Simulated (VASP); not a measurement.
# FeSi2 (P4/mmm) in VASP: a series of runs

Runs on FeSi2. Level: PBEsol. Tasks: single point.

All numbers are computed with VASP 6.6.1; they aren't measurements. Logs are shortened: lines on timing, memory, paths and dates and some standing lists are left out, and cuts for length are marked.

## (1) The cell of the first run

Symmetry: P4/mmm, No. 123, tetragonal system. The conventional cell has a = 2.575 Å, b = 2.575 Å, c = 4.982 Å, α = 90.00°, β = 90.00°, γ = 90.00°. Within 3.0 Å of Fe (site symmetry 4/mmm) lie 8 Si at 2.28 Å and 4 Fe at 2.57 Å. Within 3.0 Å of Si (site symmetry 4mm) lie 6 Si at 2.24 to 2.74 Å and 4 Fe at 2.28 Å.

## (2) Single point, PBEsol

INCAR reads:

```
PREC     = Accurate       # precision mode
ENCUT    = 520            # plane-wave cutoff, eV
EDIFF    = 1E-7           # SCF threshold, eV
ISMEAR   = 0              # smearing method
SIGMA    = 0.1            # smearing width, eV
LREAL    = F              # projectors in reciprocal space
LASPH    = T              # aspherical terms in the spheres
NELM     = 80             # most SCF steps
ALGO     = Normal         # electronic algorithm
ISIF     = 2              # what is computed and relaxed
LWAVE    = F              # write WAVECAR
LCHARG   = T              # write CHGCAR
GGA      = PS             # functional
LELF     = T              # ELF
LVHAR    = T            
NBANDS   = 15             # bands
```

KPOINTS reads:

```
regular mesh
0
Gamma
  16 16 8
```

POSCAR reads:

```
FeSi2
1.0
    2.5745090943      0.0000000000      0.0000000000
    0.0000000000      2.5745090943      0.0000000000
    0.0000000000      0.0000000000      4.9815829671
Fe Si
1 2
Direct
    0.0000000000      0.0000000000      0.0000000000
    0.5000000000      0.5000000000      0.2748586758
    0.5000000000      0.5000000000      0.7251413242
```

Potentials or basis: VASP PAW PBE potentials, release 64 (Fe, Si).

Launch:

```
$ cat potpaw_PBE.64/Fe/POTCAR potpaw_PBE.64/Si/POTCAR > POTCAR
$ mpirun -np 1 vasp_std > vasp.out
```

OUTCAR:

```text
PREC = Accurate
   ENCUT = 520
   EDIFF = 1E-7
   ISMEAR = 0
   LREAL = F
   LASPH = T
   NELM = 80
   ISIF = 2
   GGA = PS

 ion  position               nearest neighbor table
   1  0.000  0.000  0.000-   2 2.28   3 2.28   2 2.28   3 2.28   2 2.28   3 2.28   2 2.28   3 2.28

   2  0.500  0.500  0.275-   3 2.24   1 2.28   1 2.28   1 2.28   1 2.28   3 2.74
   3  0.500  0.500  0.725-   2 2.24   1 2.28   1 2.28   1 2.28   1 2.28   2 2.74

  LATTYP: Found a simple tetragonal cell.
 ALAT       =     2.5745090943
 C/A-ratio  =     1.9349642144

  Lattice vectors:

 A1 = (   2.5745090943,   0.0000000000,   0.0000000000)
 A2 = (   0.0000000000,   2.5745090943,   0.0000000000)
 A3 = (   0.0000000000,   0.0000000000,   4.9815829671)

Analysis of symmetry for initial positions (statically):
=====================================================================
 Subroutine PRICEL returns:
 Original cell was already a primitive cell.

 Routine SETGRP: Setting up the symmetry group for a
 simple tetragonal supercell.

 Subroutine GETGRP returns: Found 16 space group operations
 (whereof 16 operations were pure point group operations)
 out of a pool of 16 trial point group operations.

The static configuration has the point symmetry D_4h.

Analysis of symmetry for dynamics (positions and initial velocities):
=====================================================================
 Subroutine PRICEL returns:
 Original cell was already a primitive cell.

 Routine SETGRP: Setting up the symmetry group for a
 simple tetragonal supercell.

 Subroutine GETGRP returns: Found 16 space group operations
 (whereof 16 operations were pure point group operations)
 out of a pool of 16 trial point group operations.

The dynamic configuration has the point symmetry D_4h.

 Subroutine INISYM returns: Found 16 space group operations
 (whereof 16 operations are pure point group operations),
 and found     1 'primitive' translations

----------------------------------------------------------------------------------------

                                     Primitive cell

  volume of cell :      33.0184

  direct lattice vectors                    reciprocal lattice vectors
     2.574509094  0.000000000  0.000000000     0.388423565  0.000000000  0.000000000
     0.000000000  2.574509094  0.000000000     0.000000000  0.388423565  0.000000000
     0.000000000  0.000000000  4.981582967     0.000000000  0.000000000  0.200739405

  length of vectors
     2.574509094  2.574509094  4.981582967     0.388423565  0.388423565  0.200739405

  position of ions in fractional coordinates (direct lattice)
     0.000000000  0.000000000  0.000000000
     0.500000000  0.500000000  0.274858676
     0.500000000  0.500000000  0.725141324

  ion indices of the primitive-cell ions
   primitive index   ion index
                 1           1
                 2           2
                 3           3

----------------------------------------------------------------------------------------

 KPOINTS: regular mesh

Automatic generation of k-mesh.
 Grid dimensions read from file:
 generate k-points for:   16   16    8

 Generating k-lattice:

  Cartesian coordinates                     Fractional coordinates (reciprocal lattice)
     0.024276473  0.000000000  0.000000000     0.062500000  0.000000000  0.000000000
     0.000000000  0.024276473  0.000000000     0.000000000  0.062500000  0.000000000
     0.000000000  0.000000000  0.025092426     0.000000000  0.000000000  0.125000000

  Length of vectors
     0.024276473  0.024276473  0.025092426

  Shift w.r.t. Gamma in fractional coordinates (k-lattice)
     0.000000000  0.000000000  0.000000000

 Subroutine IBZKPT returns following result:
 ===========================================

 Found    225 irreducible k-points:

 Following reciprocal coordinates:
            Coordinates               Weight
  0.000000  0.000000  0.000000      1.000000
  0.062500  0.000000  0.000000      4.000000
  0.125000  0.000000  0.000000      4.000000
  0.187500  0.000000  0.000000      4.000000
  0.250000  0.000000  0.000000      4.000000
  0.312500  0.000000  0.000000      4.000000
[... 16 lines left out ...]
  0.437500  0.125000  0.000000      8.000000
  0.500000  0.125000  0.000000      4.000000
 [... further k-points ...]
   k-points           NKPTS =    225   k-points in BZ     NKDIM =    225   number of bands    NBANDS=     15
   number of dos      NEDOS =    301   number of ions     NIONS =      3
   total plane-waves  NPLWV =  16000
   dimension x,y,z NGX =    20 NGY =   20 NGZ =   40
   dimension x,y,z NGXF=    40 NGYF=   40 NGZF=   80
   ions per type =               1   2
   NGX,Y,Z   is equivalent  to a cutoff of  12.91, 12.91, 13.35 a.u.
   NGXF,Y,Z  is equivalent  to a cutoff of  25.83, 25.83, 26.70 a.u.
 SYSTEM =  unknown system
   PREC   = accura    normal or accurate (medium, high low for compatibility)
   ISTART =      0    job   : 0-new  1-cont  2-samecut
   ICHARG =      2    charge: 1-file 2-atom 10-const
   ISPIN  =      1    spin polarized calculation?
   LNONCOLLINEAR =      F non collinear calculations
   LSORBIT =      F    spin-orbit coupling
   LASPH  =      T    aspherical Exc in radial PAW
   ENCUT  =  520.0 eV  38.22 Ry    6.18 a.u.   4.79  4.79  9.26*2*pi/ulx,y,z
   NELM   =     80;   NELMIN=  2; NELMDL= -5     # of ELM steps
   EDIFF  = 0.1E-06   stopping-criterion for ELM
   LREAL  =      F    real-space projection
   EDIFFG = 0.1E-05   stopping-criterion for IOM
   NSW    =      0    number of steps for IOM
   IBRION =     -1    ionic relax: 0-MD 1-quasi-New 2-CG
   NFREE  =      0    steps in history (QN), initial steepest desc. (CG)
   ISIF   =      2    stress and relaxation
   ISYM   =      2    0-nonsym 1-usesym 2-fastsym
   POTIM  = 0.5000    time-step for ionic-motion
   TEBEG  =    0.0;   TEEND  =   0.0 temperature during run
   PSTRESS=    0.0 pullay stress
   NELECT =      16.0000    total number of electrons
   NUPDOWN=      -1.0000    fix difference up-down
   EMIN   =  10.00;   EMAX   =-10.00  energy-range for DOS
   EFERMI =   0.00;   METHOD = LEGACY
   ISMEAR =     0;   SIGMA  =   0.10  broadening in eV -4-tet -1-fermi 0-gaus
   EFERMI_NEDOS =   21; number of points for ismear=-14 and -15
   IALGO  =     38    algorithm
   IMIX   =      4    mixing-type and parameters
     AMIX     =   0.40;   BMIX     =  1.00
     AMIX_MAG =   1.60;   BMIX_MAG =  1.00
  volume/ion in A,a.u.               =      11.01        74.27
  Fermi-wavevector in a.u.,A,eV,Ry     =   1.285867  2.429936 22.496610  1.653454
  Thomas-Fermi vector in A             =   2.417976
   LORBIT       =      0    0 simple, 1 ext, 2 COOP (PROOUT), +10 PAW based schemes
   GGA     = PS    functional components
   LHFCALC =     F    Hartree Fock is set to
   AEXX    =    0.0000 exact exchange contribution
   IVDW    =     0    specifies the selected vdW correction
   LEPSILON=     F    determine dielectric tensor
   LRPA    =     F    only Hartree local field effects (RPA)
 non-spin polarized calculation
 Gauss-broadening in eV      SIGMA  =   0.10
  energy-cutoff  :      520.00
  volume of cell :       33.02
 maximum number of plane-waves:       916
 NGX is ok and might be reduce to    20

 number of electron      15.9999999 magnetization

 Free energy of the ion-electron system (eV)
  ---------------------------------------------------
  ext. energy  EPLUGINS =         0.00000000
  ---------------------------------------------------
  free energy    TOTEN  =       -21.68812628 eV

  energy without entropy =      -21.68339745  energy(sigma->0) =      -21.68576187

 E-fermi :  11.4226     XC(G=0): -12.6078

 val. band max:       11.4160318933   @ k =   0.3750   0.1875   0.0000
 cond. band min:      11.4397006623   @ k =   0.5000   0.2500   0.0000
 fundamental gap:      0.0236687690
 Fermi energy:        11.4225824127

 k-point     1 :       0.0000    0.0000    0.0000
  band No.  band energies     occupation
      1      -3.4450      2.00000
      2       1.7088      2.00000
      3       2.6922      2.00000
      4       7.3359      2.00000
      5       9.3917      2.00000
      6       9.7922      2.00000
      7       9.7922      2.00000
      8      10.8682      2.00000
      9      16.7741      0.00000
     10      16.7741      0.00000
     11      18.2270      0.00000
     12      18.7022      0.00000
     13      19.7225      0.00000
     14      19.7720      0.00000
     15      22.3360      0.00000

 k-point     2 :       0.0625    0.0000    0.0000
  band No.  band energies     occupation
      1      -3.3575      2.00000
      2       1.7673      2.00000
      3       2.7773      2.00000
      4       7.3420      2.00000
      5       9.3938      2.00000
      6       9.7051      2.00000
      7       9.8086      2.00000
      8      10.7858      2.00000
      9      15.6613      0.00000
     10      16.8923      0.00000
     11      18.3337      0.00000
     12      19.1932      0.00000
     13      19.2470      0.00000
     14      20.2956      0.00000
     15      22.3644      0.00000

 k-point     3 :       0.1250    0.0000    0.0000
  band No.  band energies     occupation
      1      -3.0963      2.00000
      2       1.9402      2.00000
      3       3.0302      2.00000
      4       7.3331      2.00000
      5       9.3792      2.00000
      6       9.4598      2.00000
      7       9.8554      2.00000
      8      10.5642      2.00000
      9      14.0257      0.00000
     10      17.2273      0.00000
     11      18.0738      0.00000
     12      18.6758      0.00000
     13      19.3609      0.00000
     14      20.7375      0.00000
     15      22.0893      0.00000
[... 343 lines left out ...]
 k-point    23 :       0.4375    0.1250    0.0000
  band No.  band energies     occupation
      1       0.7806      2.00000
      2       3.7477      2.00000
      3       4.0663      2.00000
      4       6.2462      2.00000
      5       7.1993      2.00000
      6       8.2907      2.00000
      7       9.3616      2.00000
      8      10.5225      2.00000
      9      11.4784      0.42980
     10      13.5683      0.00000
     11      14.2285      0.00000
     12      17.0566      0.00000
     13      20.6039      0.00000
     14      21.0329      0.00000
     15      23.1223      0.00000

 k-point    24 :       0.5000    0.1250    0.0000
  band No.  band energies     occupation
      1       1.3611      2.00000
      2       3.0778      2.00000
      3       4.2178      2.00000
      4       6.5605      2.00000
      5       7.0570      2.00000
      6       8.0613      2.00000
      7       9.3984      2.00000
      8      10.5624      2.00000
      9      11.4979      0.28708
     10      13.3798      0.00000
     11      13.9488      0.00000
     12      17.2620      0.00000
     13      20.7222      0.00000
     14      20.8356      0.00000
     15      23.0165      0.00000

 [... further k-points ...]
[... 5 lines left out ...]
  --------------------------------------------------------------------------------------
  -------------------------------------------------------------------------------------
  Total        5.3237085      5.3237085      5.3226976      0.0000000      0.0000000     -0.0000000
  in kB      258.3263010    258.3263010    258.2772463      0.0000000      0.0000000     -0.0000000
  external PRESSURE =     258.3099494 kB  Pullay stress =       0.0000000 kB

 VOLUME and BASIS-vectors are now :
 -----------------------------------------------------------------------------
  energy-cutoff  :      520.00
  volume of cell :       33.02
      direct lattice vectors                 reciprocal lattice vectors
     2.574509094  0.000000000  0.000000000     0.388423565  0.000000000  0.000000000
     0.000000000  2.574509094  0.000000000     0.000000000  0.388423565  0.000000000
     0.000000000  0.000000000  4.981582967     0.000000000  0.000000000  0.200739405

 POSITION                                       TOTAL-FORCE (eV/Angst)
 -----------------------------------------------------------------------------------
      0.00000      0.00000      0.00000         0.000000     -0.000000      0.000000
      1.28725      1.28725      1.36923         0.000000     -0.000000      0.039673
      1.28725      1.28725      3.61235         0.000000      0.000000     -0.039673
 -----------------------------------------------------------------------------------
    total drift:                                0.000000      0.000000      0.000000

  FREE ENERGIE OF THE ION-ELECTRON SYSTEM (eV)
  ---------------------------------------------------
  free  energy   TOTEN  =       -21.6881262836 eV

  energy  without entropy=      -21.6833974546  energy(sigma->0) =      -21.68576187
```

It took 3.2 min on 1 thread of Intel Xeon 8259CL, shared host; peak memory 0.23 GiB.

Results:

* Free energy: -21.6881 eV
* Pressure: 25.8 GPa
* Largest force: 0.040 eV/Å
* Band gap on the k mesh: zero (bands 8 and 9 overlap by 0.62 eV)

Forces on the atoms (eV/Å):
```
Fe   0.000  0.000  0.000
Si   0.000  0.000  0.040
Si   0.000  0.000 -0.040
```

Caveat: the cell stands under pressure; the PAW data sets were made with another functional, which shifts forces and pressure a little; the run has no spin polarisation.

## (3) Single point, PBEsol

This run uses another cell than the first one, of 11.54 Å³/atom.

INCAR reads:

```
SYSTEM = FeSi2
PREC     = Accurate       ! precision mode
ENCUT    = 520            ! plane-wave cutoff, eV
EDIFF    = 1E-6           ! SCF threshold, eV
ISMEAR   = 0              ! smearing method
SIGMA    = 0.1            ! smearing width, eV
LREAL    = .False.        ! projectors in reciprocal space
LASPH    = .True.         ! aspherical terms in the spheres
NELM     = 80             ! most SCF steps
ALGO     = Normal         ! electronic algorithm
ISIF     = 2              ! what is computed and relaxed
LWAVE    = .False.        ! write WAVECAR
LCHARG   = .False.        ! write CHGCAR
GGA      = PS             ! functional
NBANDS   = 15             ! bands
```

KPOINTS reads:

```
regular mesh
0
Gamma
  16 16 8
  0 0 0
```

POSCAR reads:

```
FeSi2
1.0
    2.6213204962      0.0000000000      0.0000000000
    0.0000000000      2.6213204962      0.0000000000
    0.0000000000      0.0000000000      5.0394909964
Fe Si
1 2
Direct
    0.0000000000      0.0000000000      0.0000000000
    0.5000000000      0.5000000000      0.2735486169
    0.5000000000      0.5000000000      0.7264513831
```

Potentials or basis: VASP PAW PBE potentials, release 64 (Fe, Si).

Launch:

```
$ cat potpaw_PBE.64/Fe/POTCAR potpaw_PBE.64/Si/POTCAR > POTCAR
$ mpirun -np 1 vasp_std > vasp.out
```

Wall time 2.9 min (1 thread of Intel Xeon 8259CL, shared host); peak memory 0.24 GiB.

Results (log left out):

```yaml
Free_energy: -21.8785 eV
Pressure: 12.6 GPa
Largest_force: 0.031 eV/Å
Band_gap_on_the_k_mesh: zero (bands 8 and 9 overlap by 0.50 eV)
```

Forces on the atoms (eV/Å):
```
Fe   0.000  0.000  0.000
Si   0.000  0.000  0.031
Si   0.000  0.000 -0.031
```

Levels at points of the mesh, in eV from the Fermi level:
| k point | band 6 | band 7 | band 8 | band 9 | band 10 | band 11 |
| --- | --- | --- | --- | --- | --- | --- |
| (0.00, 0.00, 0.00) | -1.58 | -1.58 | -0.60 | 5.00 | 5.00 | 6.69 |
| (0.50, 0.00, 0.00) | -3.48 | -2.15 | -1.15 | 0.09 | 1.71 | 2.37 |
| (0.50, 0.50, 0.00) | -3.26 | -2.50 | 0.27 | 1.06 | 2.69 | 2.93 |
| (0.00, 0.00, 0.50) | -1.63 | -1.63 | -0.60 | 2.69 | 6.26 | 6.26 |
| (0.50, 0.00, 0.50) | -2.67 | -2.15 | -1.16 | 0.74 | 2.53 | 4.80 |
| (0.50, 0.50, 0.50) | -3.33 | -1.98 | 0.26 | 0.26 | 0.27 | 0.92 |

Caveat: the cell stands under pressure; the PAW data sets were made with another functional, which shifts forces and pressure a little; the run has no spin polarisation. Spin polarisation is off, so any magnetic state and its effect on volume and gap are missing.

[end of part 1 of 2]

The gap in the log of VASP goes by the Fermi energy; the results here count the filled bands.